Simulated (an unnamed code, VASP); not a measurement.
**HC8Cl: VASP beside the unnamed code**

INCAR

```
SYSTEM = HC8Cl
PREC     = Accurate       ! precision mode
ENCUT    = 520            ! plane-wave cutoff, eV
EDIFF    = 1E-6           ! SCF threshold, eV
ISMEAR   = 0              ! smearing method
SIGMA    = 0.1            ! smearing width, eV
LREAL    = .False.        ! projectors in reciprocal space
LASPH    = .True.         ! aspherical terms in the spheres
NELM     = 120            ! most SCF steps
ALGO     = Normal         ! electronic algorithm
ISIF     = 2              ! what is computed and relaxed
LWAVE    = .False.        ! write WAVECAR
LCHARG   = .False.        ! write CHGCAR
LDIPOL   = .True.       
IDIPOL   = 3            
DIPOL    = 0.5 0.5 0.238
GGA      = PE             ! functional
IVDW     = 12             ! dispersion correction
NBANDS   = 31             ! bands
GGA_COMPAT= .False.      
NELMDL   = -8
```

The input KPOINTS:

```
Automatic mesh
0
Gamma
  6 6 1
  0 0 0
```

POSCAR

```
HC8Cl
1.0
    4.9314011751      0.0000000000      0.0000000000
   -2.4657005876      4.2707186939      0.0000000000
    0.0000000000      0.0000000000     18.0000000000
C Cl H
8 1 1
Direct
    0.1666666667      0.3333333333      0.2222222222
    0.1666666667      0.8333333333      0.2222222222
    0.6666666667      0.3333333333      0.2222222222
    0.6666666667      0.8333333333      0.2222222222
    0.3333333333      0.1666666667      0.2222222222
    0.3333333333      0.6666666667      0.2222222222
    0.8333333333      0.1666666667      0.2222222222
    0.8333333333      0.6666666667      0.2222222222
   -0.0309445123      0.3333333333      0.3022222222
    0.3642778456      0.3333333333      0.3022222222
```

Input for the unnamed code:

```yaml
crystal:
  lattice:
    - [4.9314011751, 0.0, 0.0]
    - [-2.4657005876, 4.2707186939, 0.0]
    - [0.0, 0.0, 18.0]
  atoms:
    - { symbol: C, position: [0.1666666667, 0.3333333333, 0.2222222222] }
    - { symbol: C, position: [0.1666666667, 0.8333333333, 0.2222222222] }
    - { symbol: C, position: [0.6666666667, 0.3333333333, 0.2222222222] }
    - { symbol: C, position: [0.6666666667, 0.8333333333, 0.2222222222] }
    - { symbol: C, position: [0.3333333333, 0.1666666667, 0.2222222222] }
    - { symbol: C, position: [0.3333333333, 0.6666666667, 0.2222222222] }
    - { symbol: C, position: [0.8333333333, 0.1666666667, 0.2222222222] }
    - { symbol: C, position: [0.8333333333, 0.6666666667, 0.2222222222] }
    - { symbol: Cl, position: [-0.0309445123, 0.3333333333, 0.3022222222] }
    - { symbol: H, position: [0.3642778456, 0.3333333333, 0.3022222222] }
basis:
  ecutwfc: 420
kpoints:
  mp_grid: { grid: [6, 6, 1] }
hamiltonian:
  xc: pbe
  pseudopotentials: { kind: paw, paw: { folder: soft_1 } }
  dispersion: d3bj
scf:
  occupations: { method: gaussian, width: 0.1 }
output:
  forces: true
  eigenvalues: true
efield:
  axis: 3
  dipole_correction: true
  ramp_width: 0.04
```

Alike in both runs: task single point; functional PBE; dispersion D3(BJ); k mesh 6 × 6 × 1; occupations gaussian, width 0.1 eV; no spin polarisation.

```csv
,VASP,unnamed code
version,VASP 6.6.1,unnamed code
potentials or method,"VASP PAW PBE potentials, release 64 (C, Cl, H), cutoff 520 eV","scalar-relativistic, plane waves, PAW"
valence electrons in the cell,40,40
```

```csv
,VASP,unnamed code,unnamed code less VASP
gap on the k mesh at the Fermi level (eV),0.29,0.28,-0.009
least direct gap on the mesh (eV),0.66,0.65,-0.002
rms of the force components (eV/Å),3.683,3.740,+0.0565
```

Atom by atom the forces differ by 0.066 eV/Å (rms over components).

How long it took:

- unnamed code: 24 s of wall time on 1 thread of an Arm Neoverse V1, started by `dft run input.yaml --threads 1 --pin off --max-ram 3072MiB --backend cpu --events-out ev --progress --plain --runs-dir out`.

Each run was timed once on a shared host, so it is rough. A run may also have computed things that aren't shown. The unnamed code was a development build. These times show the scale of the cost.
